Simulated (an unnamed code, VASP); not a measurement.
# AgI2 in VASP and in the unnamed code

```xyz
3
Lattice="4.2595 0.0000 0.0000 -2.1298 3.6889 0.0000 0.0000 0.0000 5.8575" Properties=species:S:1:pos:R:3 pbc="T T T"
Ag    0.0000    0.0000    0.0000
I     0.0000    2.4592    1.6068
I     2.1298    1.2296    4.2507
```

Alike in both runs: functional PBE; dispersion D3(BJ); k mesh 12 × 12 × 8; occupations gaussian, width 0.1 eV; no spin polarisation.

The unnamed code relaxed the structure, and its values are those at the end. VASP's run is a single point on that final structure, the one shown.

```csv
,VASP,unnamed code
version,VASP 6.6.1,unnamed code
potentials or method,"VASP PAW PBE potentials, release 64 (Ag, I), cutoff 520 eV","scalar-relativistic, plane waves, PAW"
valence electrons in the cell,25,53
```

```tsv
	VASP	unnamed code	unnamed code less VASP
gap on the k mesh at the Fermi level (eV)	none	none	-
pressure (GPa)	0.0	0.0	+0.04
```

A gap of «none» marks a metal or a gap that the smearing closes. VASP's potentials hold 25 valence electrons a cell and the unnamed code's 53, so a difference there can come from the potentials and not from the codes.

Spin-orbit coupling is off throughout.

Time and hardware:

- unnamed code: 66 s of wall time on 1 thread of an Intel Xeon 6975P-C (Granite Rapids), started by `dft run input.yaml --threads 1 --pin off --max-ram 2048MiB --backend cpu --events-out ev --progress --plain --runs-dir out`.

Each run was timed once on a shared host, so it is rough. The unnamed code's time covers its whole relaxation, of 5 steps. The unnamed code was a development build.
